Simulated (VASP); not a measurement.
The system is Zr.

```
Zr
1.0
     1.51058   -4.39794    0.00000
     1.51058    4.39794    0.00000
    -0.12828    0.00000    3.63711
Zr
2
Cartesian
  1.4785 -3.2457 0.9093
  1.4144 3.2457 2.7278
```

```yaml
Program: VASP 6.6.1
Task: relaxation of cell and atoms
Functional: PBE
Potentials_or_basis: VASP PAW PBE potentials, release 64 (Zr_sv)
Cutoff: 600 eV
k_mesh: 6 × 6 × 6
Occupations: gaussian, width 0.1 eV
Spin: no spin polarisation
```

At the start: pressure -0.2 GPa; volume 24.16 Å³/atom.

Task: How do energy, volume and symmetry change on relaxing?

Result: Over 49 steps the energy falls by 356.6 meV/atom and the volume is 22.99 Å³/atom (-4.9 %); space group C2/c (No. 15, to 0.1 Å) before, Fddd (No. 70, to 0.1 Å).

The path:
| step | energy change (eV) | largest force (eV/Å) | pressure (GPa) | volume (Å³) |
| --- | --- | --- | --- | --- |
| 1 | 0.0000 | 0.9030 | -0.15 | 48.33 |
| 3 | -0.1676 | 0.5406 | 3.07 | 47.76 |
| 5 | -0.3563 | 0.6119 | 0.38 | 49.79 |
| 7 | -0.3690 | 0.7564 | -0.22 | 50.62 |
| 9 | -0.4753 | 0.2486 | -2.39 | 51.13 |
| 11 | -0.5015 | 0.4040 | 0.68 | 49.00 |
| 13 | -0.5189 | 0.0507 | -0.70 | 48.85 |
| 15 | -0.5259 | 0.0021 | 0.25 | 47.90 |
| 17 | -0.5280 | 0.0224 | -0.29 | 48.16 |
| 19 | -0.5299 | 0.0476 | 0.47 | 47.72 |
| 21 | -0.5324 | 0.0592 | 0.33 | 47.74 |
| 23 | -0.5363 | 0.1643 | -0.15 | 47.71 |
| 25 | -0.5409 | 0.2547 | -0.45 | 47.60 |
| 27 | -0.5684 | 0.8482 | 0.03 | 46.49 |
| 29 | -0.5698 | 0.6424 | -0.65 | 47.09 |
| 31 | -0.5728 | 0.6857 | -0.56 | 46.92 |
| 33 | -0.5750 | 0.7362 | -0.56 | 46.80 |
| 35 | -0.5836 | 0.8030 | -0.28 | 46.57 |
| 37 | -0.6359 | 0.6564 | 0.36 | 46.10 |
| 39 | -0.6472 | 0.5187 | 0.75 | 45.83 |
| 41 | -0.6610 | 0.3949 | 0.51 | 45.91 |
| 43 | -0.7023 | 0.0241 | -2.36 | 47.25 |
| 45 | -0.7115 | 0.0148 | -0.61 | 46.29 |
| 47 | -0.7124 | 0.0289 | 0.08 | 45.93 |
| 49 | -0.7131 | 0.0090 | -0.01 | 45.98 |

Final structure:
```
Zr
1.0
     1.52966   -5.30743   -0.37377
     1.52966    5.30743   -0.37377
    -0.87398    0.00000    3.04524
Zr
2
Direct
  0.87511 0.12489 0.25000
  0.12489 0.87511 0.75000
```

Caveat: the k points lie up to 0.40 Å⁻¹ apart in the final cell, too coarse for converged energies and pressures of a metal; a cell axis changed by over 15 % at a fixed basis, so the end point is rough.

Timing: the PBE cell relaxation behind this (2 atoms in its input) needed 22 min of wall time on one MPI rank of Intel Xeon Platinum 8488C (Sapphire Rapids). Launch command: `mpirun -np 1 vasp_std > vasp.out`. The host was shared with other jobs.
